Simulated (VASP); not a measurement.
Here is a VASP 6.6.1 calculation.

File INCAR:

```
SYSTEM = SiC
PREC = Accurate
ENCUT = 600
EDIFF = 1E-8
ISMEAR = 0
SIGMA = 0.01
LREAL = .False.
LASPH = .True.
NELM = 60
ALGO = Normal
ISIF = 3
LWAVE = .False.
LCHARG = .False.
GGA = PS
IBRION = 6
NFREE = 2
POTIM = 0.015
NSW = 1
```

Contents of KPOINTS:

```
Automatic mesh
0
Gamma
  10 10 10
  0 0 0
```

The input POSCAR:

```
SiC
1.0
    0.0000000000      2.1484011783      2.1484011783
    2.1484011783      0.0000000000      2.1484011783
    2.1484011783      2.1484011783      0.0000000000
Si C
1 1
Direct
    0.0000000000      0.0000000000      0.0000000000
    0.7500000000      0.7500000000      0.7500000000
```

Potentials or basis: VASP PAW PBE potentials, release 64 (Si, C).

The run is started by

```console
$ cat potpaw_PBE.64/Si/POTCAR potpaw_PBE.64/C/POTCAR > POTCAR
$ mpirun -np 1 vasp_std > vasp.out
```

(1) Predict the elastic constants C11, C12, C44.

(2) What does it give for the Voigt bulk modulus?

(3) Predict the highest phonon frequency at Γ, LO-TO splitting left out.

Results:

(1) 427, 175, 260 GPa.

(2) 259 GPa.

(3) 825 cm⁻¹.

Note on the elastic constants: the cell is under a pressure of 10.2 GPa, the mean of the first three numbers on the first "in kB" line of OUTCAR. With IBRION = 6, VASP's tables follow a convention in which the nine constants of the upper-left block (C11, C12, …, C33) lack the cell's pressure, while stability, moduli and sound speeds follow from the slopes of stress against strain, which include it. So 10.2 GPa was added to those nine, and the others, such as C44, are unchanged. That makes C11 427 GPa in place of 417, and the Voigt bulk modulus 259 GPa in place of 249.

Caveat: the cell is under stress, which shifts elastic constants; the PAW data sets were made with another functional, which shifts forces and pressure a little.

The PBEsol elastic-constant run behind this (2 atoms in its input) took 1.7 min of wall time on one MPI rank of Intel Xeon 6975P-C (Granite Rapids). The host was shared, so the time is rough.
